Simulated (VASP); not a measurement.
## Mg: single point with PBEsol+D3(BJ)

Mg:

```
Mg
1.0
     2.66361    0.00000    0.00000
    -1.33180    2.30675    0.00000
     0.00000    0.00000    4.30406
Mg
2
Direct
  0.33333 0.66667 0.25000
  0.66667 0.33333 0.75000
```

```yaml
Program: VASP 6.6.1
Task: single point
Functional: PBEsol
Dispersion: D3(BJ)
Potentials_or_basis: VASP PAW PBE potentials, release 64 (Mg)
Cutoff: 600 eV
k_mesh: 18 × 18 × 10
Occupations: gaussian, width 0.1 eV
Spin: no spin polarisation
Dipole_correction: no
Further_INCAR_settings: ALGO = Normal; EDIFF = 1e-06; NBANDS = 9
```

| Item | Value |
| --- | --- |
| Pressure | 51.2 GPa |
| Band gap on the k mesh | zero (bands 2 and 3 overlap by 2.14 eV) |
| Dispersion energy per atom | -0.461 eV |

Levels at points of the mesh, in eV from the Fermi level:
```csv
k point,band 1,band 2,band 3,band 4,band 5,band 6,band 7
"(0.00, 0.00, 0.00)",-9.66,-2.56,-1.21,14.36,14.36,15.43,15.78
"(0.50, 0.00, 0.00)",-3.21,-2.67,3.10,3.72,4.83,5.28,10.38
"(0.00, 0.00, 0.50)",-7.64,-7.64,6.94,6.94,15.18,15.18,15.18
"(0.50, 0.00, 0.50)",-1.71,-1.71,-0.36,-0.36,9.95,9.95,11.70
```

It took 31 s on 1 thread of Intel(R) Xeon(R) Processor (Emerald Rapids), on a shared host, peak memory 0.21 GiB.

Caveat: the cell stands under pressure; the PAW data sets were made with another functional, which shifts forces and pressure a little.
